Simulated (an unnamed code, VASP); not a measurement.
HfN in VASP and in the unnamed code

The input POSCAR:

```
HfN
1.0
    3.0971365670      0.0000000000      0.0000000000
   -1.5485682835      2.6821989460      0.0000000000
    0.0000000000      0.0000000000      5.4252449695
Hf N
2 2
Direct
    0.6666666667      0.3333333333      0.7500000000
    0.3333333333      0.6666666667      0.2500000000
    0.0000000000      0.0000000000      0.0000000000
    0.0000000000      0.0000000000      0.5000000000
```

INCAR.step1

```
SYSTEM = HfN
ALGO = Normal ; EDIFF = 1E-4
ENCUT = 520 ; GGA = PE
ISMEAR = 0 ; LASPH = .True.
LCHARG = .False. ; LREAL = .False.
LWAVE = .True. ; NBANDS = 23
NELM = 60 ; PREC = Accurate
SIGMA = 0.15
```

Contents of INCAR.step2:

```
SYSTEM = HfN
ALGO = Normal ; EDIFF = 1E-7
ENCUT = 520 ; ISIF = 2
ISMEAR = 0 ; ISTART = 1
LASPH = .True. ; LCHARG = .False.
LMIXTAU = .True. ; LREAL = .False.
LWAVE = .False. ; METAGGA = R2SCAN
NBANDS = 23 ; NELM = 60
PREC = Accurate ; SIGMA = 0.15
```

The input KPOINTS:

```
k-points
0
Gamma
  18 18 10
  0 0 0
```

Input for the unnamed code:

```yaml
crystal:
  lattice:
    - [3.097136567, 0.0, 0.0]
    - [-1.5485682835, 2.682198946, 0.0]
    - [0.0, 0.0, 5.4252449695]
  atoms:
    - { symbol: Hf, position: [0.6666666667, 0.3333333333, 0.75] }
    - { symbol: Hf, position: [0.3333333333, 0.6666666667, 0.25] }
    - { symbol: "N", position: [0.0, 0.0, 0.0] }
    - { symbol: "N", position: [0.0, 0.0, 0.5] }
basis:
  ecutwfc: 500
kpoints:
  mp_grid: { grid: [18, 18, 10] }
hamiltonian:
  xc: r2scan
scf:
  occupations: { method: gaussian, width: 0.15 }
output:
  forces: true
  stress: true
  eigenvalues: true
```

Change from the starting cell: strain -0.015 along x and y, +0.000 along z, atoms carried along.

Alike in both runs: task single point; functional r2SCAN; k mesh 18 × 18 × 10; occupations gaussian, width 0.15 eV; no spin polarisation.

|  | VASP | unnamed code |
| --- | --- | --- |
| version | VASP 6.6.1 | unnamed code |
| potentials or method | VASP PAW PBE potentials, release 64 (Hf_pv, N) | scalar-relativistic, plane waves, PAW |
| plane-wave cutoff (eV) | 520 | 500 |
| valence electrons in the cell | 30 | 62 |

```tsv
	VASP	unnamed code	unnamed code less VASP
gap on the k mesh at the Fermi level (eV)	none	none	-
pressure (GPa)	6.2	8.9	+2.62
traceless stress, the component that is largest in VASP (GPa)	-4.46	-4.46	0.000
```

VASP's potentials were made for PBE, not for r2SCAN. A gap of «none» marks a metal or a gap that the smearing closes. VASP's potentials hold 30 valence electrons a cell and the unnamed code's 62, so a difference there can come from the potentials and not from the codes.

Neither program's run includes spin-orbit coupling.

Cost of the runs:

- unnamed code: 13 s of wall time on 2 threads of a virtual AMD Turin (Zen 5), started by `dft run input.yaml --threads 2 --pin off --max-ram 5120MiB --backend cpu --events-out ev --progress --plain --runs-dir out`.

Each run was timed once on a host shared with other jobs, which can slow it. A time includes anything else that the run computed. The unnamed code was a development build.
